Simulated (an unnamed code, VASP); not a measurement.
**Ca4Pt: VASP beside the unnamed code**

INCAR

```
ALGO = Fast
EDIFF = 1E-6
EDIFFG = -0.04
ENCUT = 600
GGA = PE
IBRION = 2
ISIF = 3
ISMEAR = 0
LASPH = True
LCHARG = False
LREAL = False
LWAVE = False
NELM = 60
NSW = 90
PREC = Accurate
SIGMA = 0.1
```

File KPOINTS:

```
k-points
0
Gamma
  4 4 4
```

Contents of POSCAR:

```
Ca4Pt
1.0
    4.9029828900      0.0000000000      0.0000000000
    0.0000000000      4.9029828900      0.0000000000
    0.0000000000      0.0000000000      4.9029828900
Ca Pt
4 1
Direct
    0.0000000000      0.5000000000      0.5000000000
    0.5000000000      0.0000000000      0.5000000000
    0.5000000000      0.5000000000      0.0000000000
    0.0000000000      0.0000000000      0.0000000000
    0.5000000000      0.5000000000      0.5000000000
```

Input for the unnamed code:

```yaml
crystal:
  lattice:
    - [4.90298289, 0.0, 0.0]
    - [0.0, 4.90298289, 0.0]
    - [0.0, 0.0, 4.90298289]
  atoms:
    - { symbol: Ca, position: [0.0, 0.5, 0.5] }
    - { symbol: Ca, position: [0.5, 0.0, 0.5] }
    - { symbol: Ca, position: [0.5, 0.5, 0.0] }
    - { symbol: Ca, position: [0.0, 0.0, 0.0] }
    - { symbol: Pt, position: [0.5, 0.5, 0.5] }
basis:
  ecutwfc: 420
kpoints:
  mp_grid: { grid: [4, 4, 4] }
hamiltonian:
  xc: pbe
scf:
  occupations: { method: gaussian, width: 0.1 }
  lower_state_search: "off"
output:
  forces: true
  stress: true
  eigenvalues: true
relax:
  adjacent_minimum: "off"
  f_tol: 0.04
  max_steps: 70
  cell: { stress_tol: 0.4 }
```

Alike in both runs: task relaxation of cell and atoms; functional PBE; k mesh 4 × 4 × 4; occupations gaussian, width 0.1 eV; no spin polarisation.

|  | VASP | unnamed code |
| --- | --- | --- |
| version | VASP 6.6.1 | unnamed code |
| potentials or method | VASP PAW PBE potentials, release 64 (Ca_sv, Pt) | scalar-relativistic, plane waves, PAW |
| plane-wave cutoff (eV) | 600 | 420 |
| valence electrons in the cell | 50 | 58 |

|  | VASP | unnamed code | unnamed code less VASP |
| --- | --- | --- | --- |
| gap on the k mesh at the Fermi level, each at its own relaxed structure (eV) | none | none | - |
| relaxed volume (Å³/atom) | 36.68 | 36.34 | -0.342 |
| relaxed length of the cell vector where the two differ most in proportion (Å) | 5.681 | 5.664 | -0.0177 |

A gap of «none» marks a metal or a gap that the smearing closes. VASP's potentials hold 50 valence electrons a cell and the unnamed code's 58, so a difference there can come from the potentials and not from the codes.

Neither program's run includes spin-orbit coupling. Noted on VASP's run: the volume moved by over 15 %.

How long it took:

|  | VASP | unnamed code |
| --- | --- | --- |
| wall time | not given | 12 s |
| run on | 1 core | 1 thread |
| processor | Intel Xeon 6975P-C (Granite Rapids) | AMD EPYC 9R14 (Zen 4) |
| launch command | `mpirun -np 1 vasp_std > vasp.out` | `dft run input.yaml --threads 1 --pin off --max-ram 2048MiB --backend cpu --events-out ev --progress --plain --runs-dir out` |

Each run was timed once on a host shared with other jobs, which can slow it. The unnamed code's time covers its whole relaxation, of 8 steps. The unnamed code was a development build.
